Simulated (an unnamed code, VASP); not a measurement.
## Two plane-wave programs on SnO2

```
Sn O
1.0
     1.73249    1.00025    5.20501
    -1.73249    1.00025    5.20501
     0.00000   -2.00051    5.20501
Sn O
1 2
Direct
  0.79410 0.79410 0.79410
  0.50594 0.50594 0.50594
  0.67466 0.67466 0.67466
```

Alike in both runs: functional PBE; dispersion D3(BJ); k mesh 18 × 18 × 18; occupations gaussian, width 0.1 eV; no spin polarisation.

The unnamed code relaxed the structure, and its values are those at the end. VASP's run is a single point on that final structure, the one shown.

|  | VASP | unnamed code |
| --- | --- | --- |
| version | VASP 6.6.1 | unnamed code |
| potentials or method | VASP PAW PBE potentials, release 64 (Sn_d, O) | scalar-relativistic, plane waves, PAW |
| plane-wave cutoff (eV) | 520 | 420 |
| valence electrons in the cell | 26 | 26 |

The unnamed code gave:

| Property | Result |
| --- | --- |
| gap on the k mesh at the Fermi level (eV) | none |
| pressure (GPa) | 0.0 |
| rms of the force components (eV/Å) | 0.003 |

Question: What did VASP give for the same quantities?

Answer: gap on the k mesh at the Fermi level (eV): none; pressure (GPa): 0.4; rms of the force components (eV/Å): 0.068.

A gap of «none» marks a metal or a gap that the smearing closes.

How long it took:

- unnamed code: 6.2 min of wall time on 1 thread of an AMD EPYC (Zen 3), started by `dft run input.yaml --threads 1 --pin off --max-ram 2560MiB --backend cpu --events-out ev --progress --plain --runs-dir out`.

Each run was timed once on a host shared with other jobs, which can slow it. The unnamed code's time covers its whole relaxation, of 4 steps. The unnamed code was a development build. These times show the scale of the cost.
